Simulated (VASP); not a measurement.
Crystal: CsI.

```
Cs I
1.0
     0.30755    3.99403    3.99403
     3.99403    0.30755    3.99403
     3.99403    3.99403    0.30755
Cs I
1 1
Direct
  0.00000 0.00000 0.00000
  0.50000 0.50000 0.50000
```

This cell differs from its parent crystal: epitaxial 111 strain -5.3%.

Base run:

- Program: VASP 6.6.1
- Functional: PBE
- Potentials or basis: VASP PAW PBE potentials, release 64 (Cs_sv, I)
- Cutoff: 520 eV
- k mesh: 6 × 6 × 6
- Occupations: fermi-dirac, width 0.02 eV
- Spin: no spin polarisation

Its results: band gap on the k mesh 3.87 eV; pressure 0.6 GPa.

Problem. The run is repeated on the same cell with these changes: functional from PBE to r2SCAN; occupations from fermi-dirac, width 0.02 eV to gaussian, width 0.01 eV. What comes out?

Solution. Band gap on the k mesh 4.41 eV; pressure 0.4 GPa.

Caveats: the structure was generated, so it needn't be the stable form of CsI; spin-orbit coupling is left out, which moves the levels of the heavy elements; the PAW data sets were made with another functional, which shifts forces and pressure a little (at least some runs).

A k mesh can miss the band edges.

Wall-clock times with 2 atoms in the input: PBE single point, 62 s; r2SCAN single point, 4 min. They ran on one MPI rank of AMD EPYC 7R13 (Zen 3). Launch command: `mpirun -np 1 vasp_std > vasp.out`. The times give a sense of scale, and aren't a controlled comparison. The hosts were shared, so the times are rough.
